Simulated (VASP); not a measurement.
# SnAu (P6_3/mmc) in VASP: electric field gradients with LDA

Aim: the electric field gradients of SnAu with LDA.

Everything below comes from runs of VASP 6.6.1. Logs are shortened: lines on timing, memory, paths and dates and some standing lists are left out, and cuts for length are marked.

### Step 1. The cell of the first run

The structure is hexagonal, space group P6_3/mmc (No. 194). The conventional cell has a = 4.322 Å, b = 4.322 Å, c = 5.523 Å, α = 90.00°, β = 90.00°, γ = 120.00°. Au (site symmetry -3m) has 2 Au at 2.76 Å and 6 Sn at 2.85 Å within 3.6 Å. Within 3.8 Å of Sn (site symmetry -6m2) lie 6 Au at 2.85 Å and 6 Sn at 3.72 Å.

### Step 2. Electric field gradients, LDA

Input file INCAR:

```
SYSTEM = SnAu
PREC     = Accurate       ! precision mode
ENCUT    = 400            ! plane-wave cutoff, eV
EDIFF    = 1E-8           ! SCF threshold, eV
ISMEAR   = 0              ! smearing method
SIGMA    = 0.1            ! smearing width, eV
LREAL    = .FALSE.        ! projectors in reciprocal space
LASPH    = .TRUE.         ! aspherical terms in the spheres
NELM     = 120            ! most SCF steps
ALGO     = Normal         ! electronic algorithm
ISIF     = 2              ! what is computed and relaxed
LWAVE    = .FALSE.        ! write WAVECAR
LCHARG   = .FALSE.        ! write CHGCAR
GGA      = CA             ! functional
LEFG     = .TRUE.       
NBANDS   = 33             ! bands
GGA_COMPAT= .FALSE.
```

Input file KPOINTS:

```
regular mesh
0
G
  12 12 8
  0 0 0
```

Input file POSCAR:

```
SnAu
1.0
    4.3220000000      0.0000000000      0.0000000000
   -2.1610000000      3.7429617952      0.0000000000
    0.0000000000      0.0000000000      5.5230000000
Au Sn
2 2
Direct
    0.0000000000      0.0000000000      0.0000000000
    0.0000000000      0.0000000000      0.5000000000
    0.3333333333      0.6666666667      0.2500000000
    0.6666666667      0.3333333333      0.7500000000
```

Potentials or basis: VASP PAW LDA potentials, release 64 (Au, Sn_d).

Started as:

```bash
> cat potpaw_LDA.64/Au/POTCAR potpaw_LDA.64/Sn_d/POTCAR > POTCAR
> mpirun -np 1 vasp_std > vasp.out
```

OUTCAR:

```text
SYSTEM = SnAu
   PREC = Accurate
   ENCUT = 400
   EDIFF = 1E-8
   ISMEAR = 0
   LREAL = .FALSE.
   LASPH = .TRUE.
   NELM = 120
   ISIF = 2
   GGA = CA

 ion  position               nearest neighbor table
   1  0.000  0.000  0.000-   2 2.76   2 2.76   4 2.85   3 2.85   4 2.85   3 2.85   4 2.85   3 2.85

   2  0.000  0.000  0.500-   1 2.76   1 2.76   4 2.85   3 2.85   4 2.85   3 2.85   4 2.85   3 2.85

   3  0.333  0.667  0.250-   1 2.85   2 2.85   1 2.85   2 2.85   1 2.85   2 2.85   4 3.72   4 3.72
                             4 3.72   4 3.72   4 3.72   4 3.72
   4  0.667  0.333  0.750-   1 2.85   2 2.85   1 2.85   2 2.85   1 2.85   2 2.85   3 3.72   3 3.72
                             3 3.72   3 3.72   3 3.72   3 3.72

  LATTYP: Found a hexagonal cell.
 ALAT       =     4.3220000000
 C/A-ratio  =     1.2778806108

  Lattice vectors:

 A1 = (   4.3220000000,   0.0000000000,   0.0000000000)
 A2 = (  -2.1610000000,   3.7429617952,   0.0000000000)
 A3 = (   0.0000000000,   0.0000000000,   5.5230000000)

Analysis of symmetry for initial positions (statically):
=====================================================================
 Subroutine PRICEL returns:
 Original cell was already a primitive cell.

 Routine SETGRP: Setting up the symmetry group for a
 hexagonal supercell.

 Subroutine GETGRP returns: Found 24 space group operations
 (whereof 12 operations were pure point group operations)
 out of a pool of 24 trial point group operations.

The static configuration has the point symmetry D_3d.
 The point group associated with its full space group is D_6h.

Analysis of symmetry for dynamics (positions and initial velocities):
=====================================================================
 Subroutine PRICEL returns:
 Original cell was already a primitive cell.

 Routine SETGRP: Setting up the symmetry group for a
 hexagonal supercell.

 Subroutine GETGRP returns: Found 24 space group operations
 (whereof 12 operations were pure point group operations)
 out of a pool of 24 trial point group operations.

The dynamic configuration has the point symmetry D_3d.
 The point group associated with its full space group is D_6h.

 Subroutine INISYM returns: Found 24 space group operations
 (whereof 12 operations are pure point group operations),
 and found     1 'primitive' translations

----------------------------------------------------------------------------------------

                                     Primitive cell

  volume of cell :      89.3460

  direct lattice vectors                    reciprocal lattice vectors
     4.322000000  0.000000000  0.000000000     0.231374364  0.133584051  0.000000000
    -2.161000000  3.742961795  0.000000000     0.000000000  0.267168102  0.000000000
     0.000000000  0.000000000  5.523000000     0.000000000  0.000000000  0.181061018

  length of vectors
     4.322000000  4.322000000  5.523000000     0.267168102  0.267168102  0.181061018

  position of ions in fractional coordinates (direct lattice)
     0.000000000  0.000000000  0.000000000
     0.000000000  0.000000000  0.500000000
     0.333333333  0.666666667  0.250000000
     0.666666667  0.333333333  0.750000000

  ion indices of the primitive-cell ions
   primitive index   ion index
                 1           1
                 2           2
                 3           3
                 4           4

----------------------------------------------------------------------------------------

 KPOINTS: regular mesh

Automatic generation of k-mesh.
 Grid dimensions read from file:
 generate k-points for:   12   12    8

 Generating k-lattice:

  Cartesian coordinates                     Fractional coordinates (reciprocal lattice)
     0.019281197  0.011132004  0.000000000     0.083333333  0.000000000  0.000000000
     0.000000000  0.022264009  0.000000000     0.000000000  0.083333333  0.000000000
     0.000000000  0.000000000  0.022632627     0.000000000  0.000000000  0.125000000

  Length of vectors
     0.022264009  0.022264009  0.022632627

  Shift w.r.t. Gamma in fractional coordinates (k-lattice)
     0.000000000  0.000000000  0.000000000

 Subroutine IBZKPT returns following result:
 ===========================================

 Found     95 irreducible k-points:

 Following reciprocal coordinates:
            Coordinates               Weight
  0.000000  0.000000  0.000000      1.000000
  0.083333  0.000000  0.000000      6.000000
  0.166667  0.000000  0.000000      6.000000
  0.250000  0.000000  0.000000      6.000000
  0.333333  0.000000  0.000000      6.000000
  0.416667  0.000000  0.000000      6.000000
[... 16 lines left out ...]
  0.250000  0.000000  0.125000     12.000000
  0.333333  0.000000  0.125000     12.000000
 [... further k-points ...]
   k-points           NKPTS =     95   k-points in BZ     NKDIM =     95   number of bands    NBANDS=     33
   number of dos      NEDOS =    301   number of ions     NIONS =      4
   total plane-waves  NPLWV =  28224
   dimension x,y,z NGX =    28 NGY =   28 NGZ =   36
   dimension x,y,z NGXF=    56 NGYF=   56 NGZF=   72
   ions per type =               2   2
   NGX,Y,Z   is equivalent  to a cutoff of  10.77, 10.77, 10.84 a.u.
   NGXF,Y,Z  is equivalent  to a cutoff of  21.54, 21.54, 21.67 a.u.
 SYSTEM =  SnAu
   PREC   = accura    normal or accurate (medium, high low for compatibility)
   ISTART =      0    job   : 0-new  1-cont  2-samecut
   ICHARG =      2    charge: 1-file 2-atom 10-const
   ISPIN  =      1    spin polarized calculation?
   LNONCOLLINEAR =      F non collinear calculations
   LSORBIT =      F    spin-orbit coupling
   LASPH  =      T    aspherical Exc in radial PAW
   ENCUT  =  400.0 eV  29.40 Ry    5.42 a.u.   7.05  7.05  9.01*2*pi/ulx,y,z
   NELM   =    120;   NELMIN=  2; NELMDL= -5     # of ELM steps
   EDIFF  = 0.1E-07   stopping-criterion for ELM
   LREAL  =      F    real-space projection
   EDIFFG = 0.1E-06   stopping-criterion for IOM
   NSW    =      0    number of steps for IOM
   IBRION =     -1    ionic relax: 0-MD 1-quasi-New 2-CG
   NFREE  =      0    steps in history (QN), initial steepest desc. (CG)
   ISIF   =      2    stress and relaxation
   ISYM   =      2    0-nonsym 1-usesym 2-fastsym
   POTIM  = 0.5000    time-step for ionic-motion
   TEBEG  =    0.0;   TEEND  =   0.0 temperature during run
   PSTRESS=    0.0 pullay stress
   NELECT =      50.0000    total number of electrons
   NUPDOWN=      -1.0000    fix difference up-down
   EMIN   =  10.00;   EMAX   =-10.00  energy-range for DOS
   EFERMI =   0.00;   METHOD = LEGACY
   ISMEAR =     0;   SIGMA  =   0.10  broadening in eV -4-tet -1-fermi 0-gaus
   EFERMI_NEDOS =   21; number of points for ismear=-14 and -15
   IALGO  =     38    algorithm
   IMIX   =      4    mixing-type and parameters
     AMIX     =   0.40;   BMIX     =  1.00
     AMIX_MAG =   1.60;   BMIX_MAG =  1.00
  volume/ion in A,a.u.               =      22.34       150.73
  Fermi-wavevector in a.u.,A,eV,Ry     =   1.349086  2.549404 24.763068  1.820034
  Thomas-Fermi vector in A             =   2.476702
   LORBIT       =      0    0 simple, 1 ext, 2 COOP (PROOUT), +10 PAW based schemes
   GGA     = CA    functional components
   LHFCALC =     F    Hartree Fock is set to
   AEXX    =    0.0000 exact exchange contribution
   IVDW    =     0    specifies the selected vdW correction
   LEPSILON=     F    determine dielectric tensor
   LRPA    =     F    only Hartree local field effects (RPA)
 non-spin polarized calculation
 Gauss-broadening in eV      SIGMA  =   0.10
  energy-cutoff  :      400.00
  volume of cell :       89.35
 maximum number of plane-waves:      1641
   NGX = 15   NGY = 15   NGZ = 19

 number of electron      50.0000014 magnetization

 Free energy of the ion-electron system (eV)
  ---------------------------------------------------
  ext. energy  EPLUGINS =         0.00000000
  ---------------------------------------------------
  free energy    TOTEN  =       -18.66028525 eV

  energy without entropy =      -18.65321865  energy(sigma->0) =      -18.65675195

 E-fermi :   8.4149     XC(G=0): -11.3610

 val. band max:        8.4096845639   @ k =   0.0833   0.0833   0.0000
 cond. band min:       8.4171538653   @ k =   0.0833   0.0000   0.5000
 fundamental gap:      0.0074693014
 Fermi energy:         8.4149060080

 k-point     1 :       0.0000    0.0000    0.0000
  band No.  band energies     occupation
      1     -13.1000      2.00000
      2     -13.1000      2.00000
      3     -13.0786      2.00000
      4     -13.0786      2.00000
      5     -13.0715      2.00000
      6     -13.0715      2.00000
[... 25 lines left out ...]
     32      14.3272      0.00000
     33      15.8188      0.00000

 k-point     2 :       0.0833    0.0000    0.0000
  band No.  band energies     occupation
      1     -13.0999      2.00000
      2     -13.0985      2.00000
      3     -13.0789      2.00000
      4     -13.0775      2.00000
      5     -13.0731      2.00000
      6     -13.0707      2.00000
[... 25 lines left out ...]
     32      14.5476      0.00000
     33      14.7839      0.00000
[... 754 lines left out ...]
     32      14.8833      0.00000
     33      15.6039      0.00000

 k-point    24 :       0.3333    0.0000    0.1250
  band No.  band energies     occupation
      1     -13.0973      2.00000
      2     -13.0953      2.00000
      3     -13.0869      2.00000
      4     -13.0723      2.00000
      5     -13.0672      2.00000
      6     -13.0615      2.00000
[... 25 lines left out ...]
     32      14.8313      0.00000
     33      16.2209      0.00000

 [... further k-points ...]

------------------------ aborting loop because EDIFF is reached ----------------------------------------

  FORCE on cell =-STRESS in cart. coord.  units (eV):
  Direction    XX          YY          ZZ          XY          YZ          ZX
  --------------------------------------------------------------------------------------
  -------------------------------------------------------------------------------------
  Total       -0.7816799     -0.7816799     -0.6736148      0.0000000      0.0000000     -0.0000000
  in kB      -14.0172988    -14.0172988    -12.0794462      0.0000000      0.0000000     -0.0000000
  external PRESSURE =     -13.3713479 kB  Pullay stress =       0.0000000 kB

 VOLUME and BASIS-vectors are now :
 -----------------------------------------------------------------------------
  energy-cutoff  :      400.00
  volume of cell :       89.35
      direct lattice vectors                 reciprocal lattice vectors
     4.322000000  0.000000000  0.000000000     0.231374364  0.133584051  0.000000000
    -2.161000000  3.742961795  0.000000000     0.000000000  0.267168102  0.000000000
     0.000000000  0.000000000  5.523000000     0.000000000  0.000000000  0.181061018

 POSITION                                       TOTAL-FORCE (eV/Angst)
 -----------------------------------------------------------------------------------
      0.00000      0.00000      0.00000        -0.000000      0.000000      0.000000
      0.00000      0.00000      2.76150        -0.000000      0.000000      0.000000
     -0.00000      2.49531      1.38075        -0.000000     -0.000000     -0.000000
      2.16100      1.24765      4.14225         0.000000      0.000000      0.000000
 -----------------------------------------------------------------------------------
    total drift:                                0.000000     -0.000000     -0.000000

  FREE ENERGIE OF THE ION-ELECTRON SYSTEM (eV)
  ---------------------------------------------------
  free  energy   TOTEN  =       -18.6602852476 eV

  energy  without entropy=      -18.6532186529  energy(sigma->0) =      -18.65675195

 Electric field gradients (V/A^2)
---------------------------------------------------------------------
 ion       V_xx      V_yy      V_zz      V_xy      V_xz      V_yz
---------------------------------------------------------------------
   1      76.088    76.089  -152.178     0.001     0.000    -0.000
   2      76.088    76.089  -152.178     0.001    -0.000     0.000
   3      -4.153    -4.149     8.303     0.003     0.000     0.000
   4      -4.153    -4.149     8.303     0.003     0.000     0.000
---------------------------------------------------------------------

 Electric field gradients after diagonalization (V/A^2)
 (convention: |V_zz| > |V_xx| > |V_yy|)
----------------------------------------------------------------------
 ion       V_xx      V_yy      V_zz     asymmetry (V_yy - V_xx)/ V_zz
----------------------------------------------------------------------
   1      76.090    76.088  -152.178       0.000
   2      76.090    76.088  -152.178       0.000
   3      -4.155    -4.148     8.303       0.001
   4      -4.155    -4.148     8.303       0.001
----------------------------------------------------------------------

           NMR quadrupolar parameters

 Cq : quadrupolar parameter    Cq=e*Q*V_zz/h
 eta: asymmetry parameters     (V_yy - V_xx)/ V_zz
 Q  : nuclear electric quadrupole moment in mb (millibarn)
----------------------------------------------------------------------
 ion       Cq(MHz)       eta       Q (mb)
----------------------------------------------------------------------
   1      -0.368       0.000       1.000
   2      -0.368       0.000       1.000
   3       0.020       0.001       1.000
   4       0.020       0.001       1.000
----------------------------------------------------------------------
```

Run time: 2.2 min. Hardware: 1 thread of Intel Xeon (Emerald Rapids), shared host; peak memory 0.27 GiB.

Results:

```yaml
Free_energy: -18.6603 eV
Pressure: -1.3 GPa
Band_gap_on_the_k_mesh: zero (bands 25 and 26 overlap by 4.84 eV)
Largest_electric_field_gradient_by_atom: Au -152.2; Sn +8.3 V/Å²
```

Stress tensor (GPa, compression positive):
```
-1.40  0.00  0.00
 0.00 -1.40  0.00
 0.00  0.00 -1.21
```

Electric field gradients, principal values (V/Å²):
| atom | least | middle | greatest (by size) |
| --- | --- | --- | --- |
| 1 Au | 76.088 | 76.090 | -152.178 |
| 2 Au | 76.088 | 76.090 | -152.178 |
| 3 Sn | -4.148 | -4.155 | 8.303 |
| 4 Sn | -4.148 | -4.155 | 8.303 |

Caveat: without QUAD_EFG the Cq values of the log hold for a quadrupole moment of 1 mb, not for the nuclei; spin-orbit coupling is left out, which moves the levels of the heavy elements.
